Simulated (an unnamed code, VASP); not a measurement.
Two plane-wave programs on AlN

POSCAR

```
AlN
1.0
    0.0000000000      2.1411788842      2.2285739407
    2.1411788842      0.0000000000      2.2285739407
    2.1411788842      2.1411788842      0.0000000000
Al N
1 1
Direct
    0.0000000000      0.0000000000      0.0000000000
    0.2500000000      0.2500000000      0.2500000000
```

The input INCAR.step1:

```
  ALGO = Normal
  EDIFF = 1E-5
  ENCUT = 520
  GGA = PE
  ISIF = 2
  ISMEAR = 0
  LASPH = True
  LREAL = False
  LWAVE = True
  NBANDS = 11
  NELM = 100
  PREC = Accurate
  SIGMA = 0.01
```

File INCAR.step2:

```
  ALGO = Normal
  EDIFF = 1E-6
  ENCUT = 520
  GGA = PE
  HFSCREEN = 0.2079
  ISIF = 2
  ISMEAR = 0
  ISTART = 1
  LASPH = True
  LCHARG = True
  LELF = True
  LHFCALC = True
  LREAL = False
  LVHAR = True
  LWAVE = False
  NBANDS = 11
  NELM = 100
  PREC = Accurate
  PRECFOCK = Normal
  SIGMA = 0.01
```

The input KPOINTS:

```
k-points
0
Gamma
  8 8 8
```

Input for the unnamed code:

```yaml
crystal:
  lattice:
    - [0.0, 2.1411788842, 2.2285739407]
    - [2.1411788842, 0.0, 2.2285739407]
    - [2.1411788842, 2.1411788842, 0.0]
  atoms:
    - { symbol: Al, position: [0.0, 0.0, 0.0] }
    - { symbol: "N", position: [0.25, 0.25, 0.25] }
kpoints:
  mp_grid: { grid: [8, 8, 8] }
  band_path:
    path:
      - [0.0, 0.0, 0.0]
      - [-0.5, -0.5, 0.0]
      - [-0.375, -0.375, 0.25]
      - [-0.375, 0.0, 0.375]
      - [0.0, 0.0, 0.5]
      - [-0.5, -0.25, 0.25]
      - [0.088542, 0.088542, 0.177083]
      - [0.0, 0.5, 0.5]
    npoints: 1
hamiltonian:
  xc: hse06
scf:
  occupations: { method: fixed }
  n_extra_bands: 4
output:
  forces: true
  stress: true
  eigenvalues: true
```

Change from the starting cell: epitaxial_xy strain -2.0%.

Alike in both runs: task single point; functional HSE06; k mesh 8 × 8 × 8; no spin polarisation.

```csv
,VASP,unnamed code
version,VASP 6.6.1,unnamed code
potentials or method,"VASP PAW PBE potentials, release 64 (Al, N)","plane waves, PAW"
plane-wave cutoff (eV),520,420
occupations,"gaussian, width 0.01 eV",fixed
valence electrons in the cell,8,8
```

|  | VASP | unnamed code | unnamed code less VASP |
| --- | --- | --- | --- |
| gap on the k mesh at the Fermi level (eV) | 4.45 | 4.45 | +0.001 |
| pressure (GPa) | 3.6 | 3.7 | +0.14 |
| traceless stress, the component that is largest in VASP (GPa) | -4.30 | -4.28 | +0.025 |

The unnamed code's warnings: stress exchange threshold loose, stress scf threshold loose.

Run times:

- unnamed code: 71 s of wall time on 1 NVIDIA H100 GPU, with 2 threads of an AMD EPYC 7R13 (Zen 3).

Each time is that of a single run on a shared host, so it is rough. A time includes anything else that the run computed. The unnamed code was a development build. These times show the scale of the cost.
